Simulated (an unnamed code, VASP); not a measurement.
One calculation of SiC, two programs

Contents of INCAR:

```
  ALGO = Normal
  EDIFF = 1E-6
  ENCUT = 600
  GGA = PE
  GGA_COMPAT = False
  ISIF = 2
  ISMEAR = 0
  LASPH = True
  LCHARG = True
  LELF = True
  LREAL = False
  LVHAR = True
  LWAVE = False
  NBANDS = 26
  NELM = 120
  PREC = Accurate
  SIGMA = 0.01
```

KPOINTS

```
k-points
0
Gamma
  12 12 4
```

POSCAR

```
SiC
1.0
    3.0941201827     -0.0000000029      0.0000000000
   -1.5470600888      2.6795866820      0.0000000000
    0.0000000000      0.0000000000     10.1293391975
Si C
4 4
Direct
    0.6666666667      0.3333333333      0.9378441882
    0.3333333333      0.6666666667      0.4378441882
    0.0000000000      0.0000000000      0.6878995562
    0.0000000000      0.0000000000      0.1878995562
    0.6666666667      0.3333333333      0.7498074459
    0.3333333333      0.6666666667      0.2498074459
    0.0000000000      0.0000000000      0.5004478096
    0.0000000000      0.0000000000      0.0004478096
```

Input for the unnamed code:

```yaml
crystal:
  lattice:
    - [3.0941201827, -2.9e-09, 0.0]
    - [-1.5470600888, 2.679586682, 0.0]
    - [0.0, 0.0, 10.1293391975]
  atoms:
    - { symbol: Si, position: [0.6666666667, 0.3333333333, 0.9378441882] }
    - { symbol: Si, position: [0.3333333333, 0.6666666667, 0.4378441882] }
    - { symbol: Si, position: [0.0, 0.0, 0.6878995562] }
    - { symbol: Si, position: [0.0, 0.0, 0.1878995562] }
    - { symbol: C, position: [0.6666666667, 0.3333333333, 0.7498074459] }
    - { symbol: C, position: [0.3333333333, 0.6666666667, 0.2498074459] }
    - { symbol: C, position: [0.0, 0.0, 0.5004478096] }
    - { symbol: C, position: [0.0, 0.0, 0.0004478096] }
basis:
  ecutwfc: 420
  xc_grid: 2
kpoints:
  mp_grid: { grid: [12, 12, 4] }
  band_path: { path: [VBM, CBM], npoints: 2 }
hamiltonian:
  xc: pbe
scf:
  occupations: { method: gaussian, width: 0.01 }
output:
  forces: true
  stress: true
  eigenvalues: true
```

Alike in both runs: task single point; functional PBE; k mesh 12 × 12 × 4; occupations gaussian, width 0.01 eV; no spin polarisation.

```csv
,VASP,unnamed code
version,VASP 6.6.1,unnamed code
potentials or method,"VASP PAW PBE potentials, release 64 (Si, C)","scalar-relativistic, plane waves, PAW"
plane-wave cutoff (eV),600,420
valence electrons in the cell,32,32
```

The unnamed code gave:

| Item | Value |
| --- | --- |
| gap on the k mesh at the Fermi level (eV) | 2.22 |
| least direct gap on the mesh (eV) | 3.34 |
| pressure (GPa) | 0.0 |

Problem. Which values does VASP return?

Solution. gap on the k mesh at the Fermi level (eV): 2.22; least direct gap on the mesh (eV): 3.34; pressure (GPa): -0.2.

With one functional, cell and mesh, what is left measures potentials, basis and numerics.

Cost of the runs:

|  | unnamed code | VASP |
| --- | --- | --- |
| wall time | 3.6 s | not given |
| run on | 8 threads | 1 core |
| processor | Intel Xeon Platinum 8259CL (Skylake/Cascade Lake) | Intel Xeon 8259CL |
| launch command | `dft run input.yaml --threads 8 --pin off --max-ram 20480MiB --backend cpu --events-out ev --progress --plain --runs-dir out` | `mpirun -np 1 vasp_std > vasp.out` |

Each run was timed once on a host shared with other jobs, which can slow it. A run may also have computed things that aren't shown. The unnamed code was a development build.
